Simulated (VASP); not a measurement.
Input of a VASP 6.6.1 run:

The input INCAR:

```
  PREC = Accurate
  ENCUT = 500
  EDIFF = 1E-7
  ISMEAR = 0
  SIGMA = 0.1
  LREAL = False
  LASPH = True
  NELM = 120
  ALGO = Normal
  ISIF = 3
  LWAVE = False
  LCHARG = False
  GGA = PE
  IBRION = 2
  NSW = 90
  EDIFFG = -0.04
  GGA_COMPAT = False
  NELMIN = 4
```

The input KPOINTS:

```
regular mesh
0
Gamma
  6 6 6
```

POSCAR

```
Ta3H
1.0
    0.0000000000      3.0281029400      3.0281029400
    3.0281029400      0.0000000000      3.0281029400
    3.0281029400      3.0281029400      0.0000000000
Ta H
3 1
Direct
    0.2500000000      0.2500000000      0.2500000000
    0.7500000000      0.7500000000      0.7500000000
    0.0000000000      0.0000000000      0.0000000000
    0.5000000000      0.5000000000      0.5000000000
```

Potentials or basis: VASP PAW PBE potentials, release 64 (Ta_pv, H).

Command:

```bash
$ cat potpaw_PBE.64/Ta_pv/POTCAR potpaw_PBE.64/H/POTCAR > POTCAR
$ mpirun -np 1 vasp_std > vasp.out
```

(1) Predict the space group after relaxing (to 0.1 Å).

(2) Estimate the relaxed cell.

(3) Predict the relaxed volume.

Answers

(1) Fm-3m (No. 225).

(2) a = 4.500 Å, b = 4.500 Å, c = 4.500 Å, α = 60.00°, β = 60.00°, γ = 60.00°.

(3) 16.11 Å³/atom.

Caveat: the volume moved by over 15 % at a fixed basis, so the end points are rough.

Cost: the PBE cell relaxation behind this (4 atoms in its input) needed 62 s on one MPI rank of Intel Xeon 8481C. The host was shared, so the time is rough.
